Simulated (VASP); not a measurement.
InMo17S35 (a cell with a defect): single point with PBE

InMo17S35 (a cell with a defect):

```
Mo S In
1.0
     9.36699    0.00000    0.00000
    -4.68349    8.11205    0.00000
     0.00000    0.00000   12.08270
Mo S In
17 35 1
Direct
  0.22192 0.11091 0.25398
  0.10524 0.21735 0.75135
  0.22224 0.44397 0.25365
  0.09324 0.55067 0.74758
  0.22207 0.77699 0.25417
  0.10951 0.88365 0.75508
  0.55542 0.11089 0.25450
  0.44495 0.21853 0.75228
  0.55513 0.44407 0.25366
  0.55530 0.77718 0.25391
  0.44613 0.89683 0.75273
  0.88951 0.11133 0.25402
  0.78326 0.22484 0.75267
  0.88919 0.44380 0.25413
  0.78270 0.54943 0.75532
  0.88863 0.77738 0.25364
  0.78205 0.89299 0.75616
  0.22037 0.10683 0.62551
  0.11161 0.22308 0.38329
  0.22081 0.10949 0.88208
  0.11147 0.22262 0.12397
  0.11172 0.55413 0.38323
  0.21396 0.44453 0.63681
  0.11163 0.55468 0.12428
  0.22366 0.77841 0.62298
  0.11089 0.88869 0.38265
  0.22483 0.77280 0.88261
  0.11116 0.88856 0.12478
  0.55806 0.11315 0.62310
  0.44396 0.22192 0.38291
  0.55966 0.11457 0.88031
  0.44427 0.22143 0.12514
  0.55816 0.44324 0.62604
  0.44387 0.55490 0.38268
  0.56790 0.43249 0.89321
  0.44349 0.55485 0.12380
  0.55704 0.78502 0.62313
  0.44395 0.88831 0.38290
  0.56375 0.80165 0.89423
  0.44429 0.88889 0.12538
  0.88895 0.10713 0.62373
  0.77811 0.22179 0.38281
  0.89582 0.11944 0.88518
  0.77740 0.22152 0.12534
  0.88235 0.44177 0.61742
  0.77736 0.55502 0.38246
  0.89540 0.44033 0.88815
  0.77787 0.55456 0.12501
  0.88518 0.77597 0.62778
  0.77802 0.88863 0.38264
  0.88627 0.77580 0.88329
  0.77787 0.88920 0.12492
  0.43992 0.55341 0.77802
```

```yaml
Program: VASP 6.6.1
Task: single point
Functional: PBE
Potentials_or_basis: VASP PAW PBE potentials, release 64 (Mo_sv, S, In_d)
Cutoff: 400 eV
k_mesh: 1 × 1 × 1
Occupations: fermi-dirac, width 0.01 eV
Spin: no spin polarisation
Dipole_correction: no
Charge: 1
Further_INCAR_settings: LREAL = Auto; ALGO = Normal; EDIFF = 1e-06; NBANDS = 262; NELECT = 460.0
```

The largest force is 1.248 eV/Å.

Forces on the atoms (eV/Å):
```
Mo   0.003  0.001  0.018
Mo  -0.022  0.336 -0.014
Mo  -0.003 -0.003  0.014
Mo   0.183 -0.186 -0.046
Mo   0.003  0.002  0.020
Mo   0.083 -0.001  0.035
Mo  -0.009 -0.004  0.023
Mo   0.001  0.053 -0.005
Mo  -0.007  0.004  0.015
Mo   0.001 -0.004  0.018
Mo   0.038 -0.007 -0.003
Mo  -0.002  0.008  0.019
Mo  -0.016 -0.004  0.014
Mo   0.005 -0.007  0.020
Mo  -0.011  0.089  0.038
Mo  -0.001  0.001  0.013
Mo   0.079 -0.104  0.046
S   -0.044  0.020  0.071
S   -0.005  0.006  0.007
S   -0.061  0.035 -0.032
S   -0.006  0.002  0.022
S    0.006 -0.010  0.006
S   -0.035  0.021 -1.247
S    0.000 -0.006  0.025
S    0.027 -0.057  0.052
S    0.004  0.006  0.003
S    0.058 -0.097 -0.038
S    0.006  0.003  0.029
S   -0.031 -0.004  0.025
S   -0.004  0.002  0.011
S   -0.030  0.019 -0.039
S    0.002 -0.002  0.027
S   -0.068  0.124  0.124
S    0.000 -0.002 -0.003
S    0.057  0.050  0.024
S   -0.004 -0.001  0.024
S    0.039 -0.103  0.096
S   -0.001  0.000  0.010
S    0.031 -0.002  0.035
S    0.000  0.005  0.030
S    0.027 -0.079  0.126
S   -0.002 -0.004  0.013
S    0.030  0.015 -0.069
S   -0.008 -0.005  0.026
S   -0.086  0.008  0.063
S   -0.005  0.000  0.001
S    0.016 -0.004 -0.044
S    0.002 -0.004  0.029
S    0.066  0.050  0.011
S    0.000  0.000  0.003
S    0.076  0.042  0.049
S   -0.003  0.004  0.029
In  -0.381 -0.210  0.273
```

Levels at points of the mesh, in eV from the Fermi level:
| k point | band 228 | band 229 | band 230 | band 231 | band 232 | band 233 |
| --- | --- | --- | --- | --- | --- | --- |
| (0.00, 0.00, 0.00) | -0.54 | -0.18 | -0.08 | 0.08 | 0.15 | 0.63 |

It took 14 min on 1 thread of Intel Xeon 8259CL, on a shared host, peak memory 0.67 GiB.

Caveat: the k points lie up to 0.77 Å⁻¹ apart; the cell carries a net charge on a neutralising background, which shifts energy and pressure; the cell is charged against a uniform background, so pressure and absolute levels hang on convention; spin-orbit coupling is left out, which moves the levels of the heavy elements.
